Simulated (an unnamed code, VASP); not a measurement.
## Si2SnB3: VASP beside the unnamed code

```xyz
6
Lattice="3.9595 -3.4039 1.1301 3.9595 3.4039 1.1301 -0.8059 0.0000 2.8122" Properties=species:S:1:pos:R:3 pbc="T T T"
Si    1.5768    1.7020    1.9711
Si    1.5768   -1.7020    1.9711
Sn    3.9595    0.0000    1.1301
B     6.6676    0.0000    3.4231
B     0.4454    0.0000    1.6493
B     0.0000    0.0000    0.0000
```

Alike in both runs: functional PBE; k mesh 3 × 3 × 5; occupations gaussian, width 0.2 eV; no spin polarisation.

The unnamed code relaxed the structure, and its values are those at the end. VASP's run is a single point on that final structure, the one shown.

```csv
,VASP,unnamed code
version,VASP 6.6.1,unnamed code
potentials or method,"VASP PAW PBE potentials, release 64 (Si, Sn_d, B)","scalar-relativistic, plane waves, PAW"
plane-wave cutoff (eV),520,420
valence electrons in the cell,31,31
```

```csv
,VASP,unnamed code,unnamed code less VASP
gap on the k mesh at the Fermi level (eV),none,none,-
pressure (GPa),0.1,0.1,+0.02
```

A gap of «none» marks a metal or a gap that the smearing closes.

The k mesh is coarse, so the values compare programs but aren't converged.

Time and hardware:

- unnamed code: 79 s of wall time on 1 thread of an Intel Xeon at 2.5 GHz (Skylake/Cascade Lake), started by `dft run input.yaml --threads 1 --pin off --max-ram 2560MiB --backend cpu --events-out ev --progress --plain --runs-dir out`.

Each run was timed once on a host shared with other jobs, which can slow it. The unnamed code's time covers its whole relaxation, of 16 steps. The unnamed code was a development build. These times show the scale of the cost.
